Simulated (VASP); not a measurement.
# MnHg (P4/mmm) in VASP: notebook

The runs below take MnHg through single point, with PBE.

All numbers are computed with VASP 6.6.1; they aren't measurements. Logs are shortened: lines on timing, memory, paths and dates and some standing lists are left out, and cuts for length are marked.

**1. The cell of the first run**

It takes space group P4/mmm (No. 123, tetragonal). Conventional cell: a = 3.288 Å, b = 3.288 Å, c = 3.313 Å, α = 90.00°, β = 90.00°, γ = 90.00°. Within 3.8 Å of Hg (site symmetry 4/mmm) lie 8 Mn at 2.85 Å and 6 Hg at 3.29 to 3.31 Å. Within 3.8 Å of Mn (site symmetry 4/mmm) lie 8 Hg at 2.85 Å and 6 Mn at 3.29 to 3.31 Å.

**2. Single point, PBE, collinear spin, ferromagnetic start**

Contents of INCAR:

```
PREC = Accurate ; ENCUT = 520
EDIFF = 1E-6 ; ISMEAR = -1
SIGMA = 0.05 ; LREAL = F
LASPH = T ; NELM = 150
ALGO = Fast ; ISIF = 2
LWAVE = F ; LCHARG = F
ISPIN = 2 ; MAGMOM = 0 4
LORBIT = 11 ; LMAXMIX = 4
GGA = PE ; NBANDS = 24
```

Contents of KPOINTS:

```
Automatic mesh
0
Gamma
  9 9 9
```

Contents of POSCAR:

```
MnHg
1.0
    3.2880000000      0.0000000000      0.0000000000
    0.0000000000      3.2880000000      0.0000000000
    0.0000000000      0.0000000000      3.3130000000
Hg Mn
1 1
Direct
    0.0000000000      0.0000000000      0.0000000000
    0.5000000000      0.5000000000      0.5000000000
```

Potentials or basis: VASP PAW PBE potentials, release 64 (Hg, Mn_pv).

On the command line:

```bash
$ cat potpaw_PBE.64/Hg/POTCAR potpaw_PBE.64/Mn_pv/POTCAR > POTCAR
$ mpirun -np 1 vasp_std > vasp.out
```

OUTCAR:

```text
PREC = Accurate
   ENCUT = 520
   EDIFF = 1E-6
   ISMEAR = -1
   LREAL = F
   LASPH = T
   NELM = 150
   ISIF = 2
   ISPIN = 2
   LORBIT = 11
   GGA = PE

 ion  position               nearest neighbor table
   1  0.000  0.000  0.000-   2 2.85   2 2.85   2 2.85   2 2.85   2 2.85   2 2.85   2 2.85   2 2.85

   2  0.500  0.500  0.500-   1 2.85   1 2.85   1 2.85   1 2.85   1 2.85   1 2.85   1 2.85   1 2.85

  LATTYP: Found a simple tetragonal cell.
 ALAT       =     3.2880000000
 C/A-ratio  =     1.0076034063

  Lattice vectors:

 A1 = (   3.2880000000,   0.0000000000,   0.0000000000)
 A2 = (   0.0000000000,   3.2880000000,   0.0000000000)
 A3 = (   0.0000000000,   0.0000000000,   3.3130000000)

Analysis of symmetry for initial positions (statically):
=====================================================================
 Subroutine PRICEL returns:
 Original cell was already a primitive cell.

 Routine SETGRP: Setting up the symmetry group for a
 simple tetragonal supercell.

 Subroutine GETGRP returns: Found 16 space group operations
 (whereof 16 operations were pure point group operations)
 out of a pool of 16 trial point group operations.

The static configuration has the point symmetry D_4h.

Analysis of symmetry for dynamics (positions and initial velocities):
=====================================================================
 Subroutine PRICEL returns:
 Original cell was already a primitive cell.

 Routine SETGRP: Setting up the symmetry group for a
 simple tetragonal supercell.

 Subroutine GETGRP returns: Found 16 space group operations
 (whereof 16 operations were pure point group operations)
 out of a pool of 16 trial point group operations.

The dynamic configuration has the point symmetry D_4h.

Analysis of structural, dynamic, and magnetic symmetry:
=====================================================================
 Subroutine PRICEL returns:
 Original cell was already a primitive cell.

 Routine SETGRP: Setting up the symmetry group for a
 simple tetragonal supercell.

 Subroutine GETGRP returns: Found 16 space group operations
 (whereof 16 operations were pure point group operations)
 out of a pool of 16 trial point group operations.

The overall configuration has the point symmetry D_4h.

 Subroutine INISYM returns: Found 16 space group operations
 (whereof 16 operations are pure point group operations),
 and found     1 'primitive' translations

----------------------------------------------------------------------------------------

                                     Primitive cell

  volume of cell :      35.8167

  direct lattice vectors                    reciprocal lattice vectors
     3.288000000  0.000000000  0.000000000     0.304136253  0.000000000  0.000000000
     0.000000000  3.288000000  0.000000000     0.000000000  0.304136253  0.000000000
     0.000000000  0.000000000  3.313000000     0.000000000  0.000000000  0.301841232

  length of vectors
     3.288000000  3.288000000  3.313000000     0.304136253  0.304136253  0.301841232

  position of ions in fractional coordinates (direct lattice)
     0.000000000  0.000000000  0.000000000
     0.500000000  0.500000000  0.500000000

  ion indices of the primitive-cell ions
   primitive index   ion index
                 1           1
                 2           2

----------------------------------------------------------------------------------------

 KPOINTS: Automatic mesh

Automatic generation of k-mesh.
 Grid dimensions read from file:
 generate k-points for:    9    9    9

 Generating k-lattice:

  Cartesian coordinates                     Fractional coordinates (reciprocal lattice)
     0.033792917  0.000000000  0.000000000     0.111111111  0.000000000  0.000000000
     0.000000000  0.033792917  0.000000000     0.000000000  0.111111111  0.000000000
     0.000000000  0.000000000  0.033537915     0.000000000  0.000000000  0.111111111

  Length of vectors
     0.033792917  0.033792917  0.033537915

  Shift w.r.t. Gamma in fractional coordinates (k-lattice)
     0.000000000  0.000000000  0.000000000

 Subroutine IBZKPT returns following result:
 ===========================================

 Found     75 irreducible k-points:

 Following reciprocal coordinates:
            Coordinates               Weight
  0.000000  0.000000  0.000000      1.000000
  0.111111  0.000000  0.000000      4.000000
  0.222222  0.000000  0.000000      4.000000
  0.333333  0.000000  0.000000      4.000000
  0.444444  0.000000  0.000000      4.000000
  0.111111  0.111111  0.000000      4.000000
[... 16 lines left out ...]
  0.333333  0.111111  0.111111     16.000000
  0.444444  0.111111  0.111111     16.000000
 [... further k-points ...]
   k-points           NKPTS =     75   k-points in BZ     NKDIM =     75   number of bands    NBANDS=     24
   number of dos      NEDOS =    301   number of ions     NIONS =      2
   total plane-waves  NPLWV =  16128
   dimension x,y,z NGX =    24 NGY =   24 NGZ =   28
   dimension x,y,z NGXF=    48 NGYF=   48 NGZF=   56
   ions per type =               1   1
   NGX,Y,Z   is equivalent  to a cutoff of  12.13, 12.13, 14.05 a.u.
   NGXF,Y,Z  is equivalent  to a cutoff of  24.27, 24.27, 28.10 a.u.
 SYSTEM =  unknown system
   PREC   = accura    normal or accurate (medium, high low for compatibility)
   ISTART =      0    job   : 0-new  1-cont  2-samecut
   ICHARG =      2    charge: 1-file 2-atom 10-const
   ISPIN  =      2    spin polarized calculation?
   LNONCOLLINEAR =      F non collinear calculations
   LSORBIT =      F    spin-orbit coupling
   LASPH  =      T    aspherical Exc in radial PAW
   ENCUT  =  520.0 eV  38.22 Ry    6.18 a.u.   6.11  6.11  6.16*2*pi/ulx,y,z
   NELM   =    150;   NELMIN=  2; NELMDL= -5     # of ELM steps
   EDIFF  = 0.1E-05   stopping-criterion for ELM
   LREAL  =      F    real-space projection
   EDIFFG = 0.1E-04   stopping-criterion for IOM
   NSW    =      0    number of steps for IOM
   IBRION =     -1    ionic relax: 0-MD 1-quasi-New 2-CG
   NFREE  =      0    steps in history (QN), initial steepest desc. (CG)
   ISIF   =      2    stress and relaxation
   ISYM   =      2    0-nonsym 1-usesym 2-fastsym
   POTIM  = 0.5000    time-step for ionic-motion
   TEBEG  =    0.0;   TEEND  =   0.0 temperature during run
   PSTRESS=    0.0 pullay stress
   NELECT =      25.0000    total number of electrons
   NUPDOWN=      -1.0000    fix difference up-down
   EMIN   =  10.00;   EMAX   =-10.00  energy-range for DOS
   EFERMI =   0.00;   METHOD = LEGACY
   ISMEAR =    -1;   SIGMA  =   0.05  broadening in eV -4-tet -1-fermi 0-gaus
   EFERMI_NEDOS =   21; number of points for ismear=-14 and -15
   IALGO  =     68    algorithm
   IMIX   =      4    mixing-type and parameters
     AMIX     =   0.40;   BMIX     =  1.00
     AMIX_MAG =   1.60;   BMIX_MAG =  1.00
  volume/ion in A,a.u.               =      17.91       120.85
  Fermi-wavevector in a.u.,A,eV,Ry     =   1.452200  2.744260 28.693127  2.108885
  Thomas-Fermi vector in A             =   2.569610
   LORBIT       =     11    0 simple, 1 ext, 2 COOP (PROOUT), +10 PAW based schemes
   GGA     = PE    functional components
   LHFCALC =     F    Hartree Fock is set to
   AEXX    =    0.0000 exact exchange contribution
   IVDW    =     0    specifies the selected vdW correction
   LEPSILON=     F    determine dielectric tensor
   LRPA    =     F    only Hartree local field effects (RPA)
 spin polarized calculation
 RMM-DIIS sequential band-by-band and
  energy-cutoff  :      520.00
  volume of cell :       35.82
 maximum number of plane-waves:       975
   NGX = 13   NGY = 13   NGZ = 13

 number of electron      25.0000000 magnetization       3.7979635

 Free energy of the ion-electron system (eV)
  ---------------------------------------------------
  ext. energy  EPLUGINS =         0.00000000
  ---------------------------------------------------
  free energy    TOTEN  =        -8.48897344 eV

  energy without entropy =       -8.47323011  energy(sigma->0) =       -8.48110178

 E-fermi :   5.6904     XC(G=0): -11.7762

 val. band max:        5.6859998941   @ k =   0.3333   0.2222   0.0000
 cond. band min:       5.6910130904   @ k =   0.1111   0.0000   0.4444
 fundamental gap:      0.0050131963
 Fermi energy:         5.6903892573

 spin component 1

 k-point     1 :       0.0000    0.0000    0.0000
  band No.  band energies     occupation
      1     -44.4083      1.00000
      2     -44.4016      1.00000
      3     -44.4016      1.00000
      4      -4.0729      1.00000
      5      -2.6701      1.00000
      6      -2.6582      1.00000
[... 16 lines left out ...]
     23      22.8790      0.00000
     24      26.7161      0.00000

 k-point     2 :       0.1111    0.0000    0.0000
  band No.  band energies     occupation
      1     -44.4082      1.00000
      2     -44.4037      1.00000
      3     -44.4015      1.00000
      4      -3.8776      1.00000
      5      -2.6279      1.00000
      6      -2.5719      1.00000
[... 586 lines left out ...]
 k-point    24 :       0.4444    0.1111    0.1111
  band No.  band energies     occupation
      1     -44.4189      1.00000
      2     -44.4089      1.00000
      3     -44.4024      1.00000
      4      -2.3406      1.00000
      5      -2.2426      1.00000
      6      -2.0669      1.00000
[... 16 lines left out ...]
     23      21.2529      0.00000
     24      24.9408      0.00000

 [... further k-points ...]

 spin component 2

 k-point     1 :       0.0000    0.0000    0.0000
  band No.  band energies     occupation
      1     -40.4413      1.00000
      2     -40.4373      1.00000
      3     -40.4373      1.00000
      4      -3.8830      1.00000
      5      -2.6632      1.00000
      6      -2.6489      1.00000
[... 16 lines left out ...]
     23      22.8784      0.00000
     24      27.6483      0.00000

 k-point     2 :       0.1111    0.0000    0.0000
  band No.  band energies     occupation
      1     -40.4412      1.00000
      2     -40.4400      1.00000
      3     -40.4372      1.00000
      4      -3.6907      1.00000
      5      -2.6268      1.00000
      6      -2.5631      1.00000
[... 586 lines left out ...]
 k-point    24 :       0.4444    0.1111    0.1111
  band No.  band energies     occupation
      1     -40.4588      1.00000
      2     -40.4420      1.00000
      3     -40.4382      1.00000
      4      -2.3457      1.00000
      5      -2.2949      1.00000
      6      -2.0093      1.00000
[... 16 lines left out ...]
     23      21.4721      0.00000
     24      25.2946      0.00000

 [... further k-points ...]
[... 5 lines left out ...]
  --------------------------------------------------------------------------------------
  -------------------------------------------------------------------------------------
  Total        0.4051978      0.4051978      0.4063930      0.0000000      0.0000000      0.0000000
  in kB       18.1256095     18.1256095     18.1790724      0.0000000      0.0000000      0.0000000
  external PRESSURE =      18.1434304 kB  Pullay stress =       0.0000000 kB

 VOLUME and BASIS-vectors are now :
 -----------------------------------------------------------------------------
  energy-cutoff  :      520.00
  volume of cell :       35.82
      direct lattice vectors                 reciprocal lattice vectors
     3.288000000  0.000000000  0.000000000     0.304136253  0.000000000  0.000000000
     0.000000000  3.288000000  0.000000000     0.000000000  0.304136253  0.000000000
     0.000000000  0.000000000  3.313000000     0.000000000  0.000000000  0.301841232

 POSITION                                       TOTAL-FORCE (eV/Angst)
 -----------------------------------------------------------------------------------
      0.00000      0.00000      0.00000         0.000000      0.000000      0.000000
      1.64400      1.64400      1.65650         0.000000      0.000000      0.000000
 -----------------------------------------------------------------------------------
    total drift:                                0.000000      0.000000     -0.000000

  FREE ENERGIE OF THE ION-ELECTRON SYSTEM (eV)
  ---------------------------------------------------
  free  energy   TOTEN  =        -8.4889734391 eV

  energy  without entropy=       -8.4732301139  energy(sigma->0) =       -8.48110178

 total charge

# of ion       s       p       d       tot
------------------------------------------
    1        0.816   0.528   9.258  10.602
    2        0.252   6.176   4.994  11.422
--------------------------------------------------
tot          1.068   6.704  14.252  22.024

 magnetization (x)

# of ion       s       p       d       tot
------------------------------------------
    1       -0.047  -0.066   0.045  -0.067
    2        0.026   0.012   3.709   3.747
--------------------------------------------------
tot         -0.021  -0.054   3.754   3.680
```

Wall time 57 s (1 thread of AMD EPYC 9R45 (Zen 5), shared host); peak memory 0.2 GiB.

What came out:

```
Free energy                                           : -8.4890 eV
Pressure                                              : 1.8 GPa
Net moment                                            : 3.80 μB per cell
Site moments                                          : Hg -0.07; Mn +3.75 μB
Valence electrons inside the program's atomic spheres : Hg 10.60; Mn 11.42
```

Levels at points of the mesh, in eV from the Fermi level:
Spin up:
```tsv
k point	band 12	band 13	band 14	band 15	band 16	band 17
(0.00, 0.00, 0.00)	-2.00	-2.00	-2.00	4.80	5.02	5.02
```
Spin down:
| k point | band 9 | band 10 | band 11 | band 12 | band 13 | band 14 |
| --- | --- | --- | --- | --- | --- | --- |
| (0.00, 0.00, 0.00) | -7.11 | 0.27 | 0.29 | 1.48 | 1.48 | 1.50 |

Caveat: spin-orbit coupling is left out, which moves the levels of the heavy elements.

**3. Single point, PBE, collinear spin, ferromagnetic start**

Contents of INCAR:

```
PREC = Accurate
ENCUT = 520
EDIFF = 1E-6
ISMEAR = -1
SIGMA = 0.05
LREAL = F
LASPH = T
NELM = 150
ALGO = Normal
ISIF = 2
LWAVE = F
LCHARG = T
ISPIN = 2
MAGMOM = 0 4
LORBIT = 11
LMAXMIX = 4
GGA = PE
LELF = T
LVHAR = T
NBANDS = 24
```

Contents of KPOINTS:

```
regular mesh
0
Gamma
  11 11 11
```

POSCAR is that of step 2.

Potentials or basis: VASP PAW PBE potentials, release 64 (Hg, Mn_pv).

On the command line:

```bash
$ cat potpaw_PBE.64/Hg/POTCAR potpaw_PBE.64/Mn_pv/POTCAR > POTCAR
$ mpirun -np 1 vasp_std > vasp.out
```

It took 88 s on 1 thread of AMD EPYC 9R45 (Zen 5), shared host; peak memory 0.25 GiB.

The run converged. Its results:

```yaml
Free_energy: -8.4893 eV
Pressure: 2.4 GPa
Net_moment: 3.90 μB per cell
Site_moments: Hg -0.05; Mn +3.81 μB
Valence_electrons_inside_the_program's_atomic_spheres: Hg 10.61; Mn 11.42
```

Levels at points of the mesh, in eV from the Fermi level:
Spin up:
```
           k point  band 10  band 11  band 12  band 13  band 14  band 15  band 16  band 17  band 18  band 19
(0.00, 0.00, 0.00)    -2.96    -2.94    -2.05    -2.05    -2.05     4.78     5.00     5.00     8.79    11.22
```
Spin down:
```tsv
k point	band 9	band 10	band 11	band 12	band 13	band 14
(0.00, 0.00, 0.00)	-7.10	0.30	0.32	1.47	1.47	1.48
```

Caveat: spin-orbit coupling is left out, which moves the levels of the heavy elements.
